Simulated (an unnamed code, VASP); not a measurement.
**One calculation of C, two programs**

Contents of POSCAR:

```
C
1.0
   -2.4291088834      2.4291088834      2.4291088834
    2.4291088834     -2.4291088834      2.4291088834
    2.4291088834      2.4291088834     -2.4291088834
C
8
Direct
    0.3272866464      0.0193600287     -0.0154939079
    0.6727133536      0.6920733824      0.6572194458
    0.0000000000      0.3099612553     -0.0154939079
    0.0000000000      0.0193600287      0.3411522256
    0.0000000000      0.6900387447      0.0154939079
    0.3272866464      0.3079266176      0.3427805542
    0.6727133536     -0.0193600287      0.0154939079
    0.0000000000     -0.0193600287      0.6588477744
```

Contents of INCAR.step1:

```
PREC = Accurate
ENCUT = 520
ISMEAR = 0
SIGMA = 0.05
LREAL = F
LASPH = T
NELM = 60
NBANDS = 26
GGA = PE
ALGO = Normal
EDIFF = 1E-4
LWAVE = T
LCHARG = F
```

INCAR.step2

```
PREC = Accurate
ENCUT = 520
EDIFF = 1E-7
ISMEAR = 0
SIGMA = 0.05
LREAL = F
LASPH = T
NELM = 60
ALGO = Normal
ISIF = 2
LWAVE = F
LCHARG = F
METAGGA = R2SCAN
LMIXTAU = T
NBANDS = 26
ISTART = 1
```

Contents of KPOINTS:

```
regular mesh
0
Gamma
  8 8 8
```

Input for the unnamed code:

```yaml
crystal:
  lattice:
    - [-2.4291088834, 2.4291088834, 2.4291088834]
    - [2.4291088834, -2.4291088834, 2.4291088834]
    - [2.4291088834, 2.4291088834, -2.4291088834]
  atoms:
    - { symbol: C, position: [0.3272866464, 0.0193600287, -0.0154939079] }
    - { symbol: C, position: [0.6727133536, 0.6920733824, 0.6572194458] }
    - { symbol: C, position: [0.0, 0.3099612553, -0.0154939079] }
    - { symbol: C, position: [0.0, 0.0193600287, 0.3411522256] }
    - { symbol: C, position: [0.0, 0.6900387447, 0.0154939079] }
    - { symbol: C, position: [0.3272866464, 0.3079266176, 0.3427805542] }
    - { symbol: C, position: [0.6727133536, -0.0193600287, 0.0154939079] }
    - { symbol: C, position: [0.0, -0.0193600287, 0.6588477744] }
basis:
  ecutwfc: 500
kpoints:
  mp_grid: { grid: [8, 8, 8] }
hamiltonian:
  xc: r2scan
scf:
  occupations: { method: gaussian, width: 0.05 }
output:
  forces: true
  stress: true
  eigenvalues: true
```

Change from the starting cell: mode 12 (991.2 1/cm) frozen in, largest displacement -0.120 Å.

Alike in both runs: task single point; functional r2SCAN; k mesh 8 × 8 × 8; occupations gaussian, width 0.05 eV; no spin polarisation.

|  | VASP | unnamed code |
| --- | --- | --- |
| version | VASP 6.6.1 | unnamed code |
| potentials or method | VASP PAW PBE potentials, release 64 (C) | scalar-relativistic, plane waves, PAW |
| plane-wave cutoff (eV) | 520 | 500 |
| valence electrons in the cell | 32 | 32 |

```csv
,VASP,unnamed code,unnamed code less VASP
gap on the k mesh at the Fermi level (eV),1.05,1.05,+0.007
least direct gap on the mesh (eV),2.42,2.44,+0.028
pressure (GPa),3.5,2.6,-0.85
"traceless stress, the component that is largest in VASP (GPa)",-3.51,-3.46,+0.048
rms of the force components (eV/Å),2.483,2.484,+0.0002
```

VASP's potentials were made for PBE, not for r2SCAN. Atom by atom the forces differ by 0.029 eV/Å (rms over components). The functional is the same, so the differences come from potentials, cutoffs and numerics.

Run times:

- unnamed code: 13 s of wall time on 2 threads of an Arm Neoverse V2, started by `dft run input.yaml --threads 2 --pin off --max-ram 5120MiB --backend cpu --events-out ev --progress --plain --runs-dir out`.

Each run was timed once on a shared host, so it is rough. A time includes anything else that the run computed. The unnamed code was a development build.
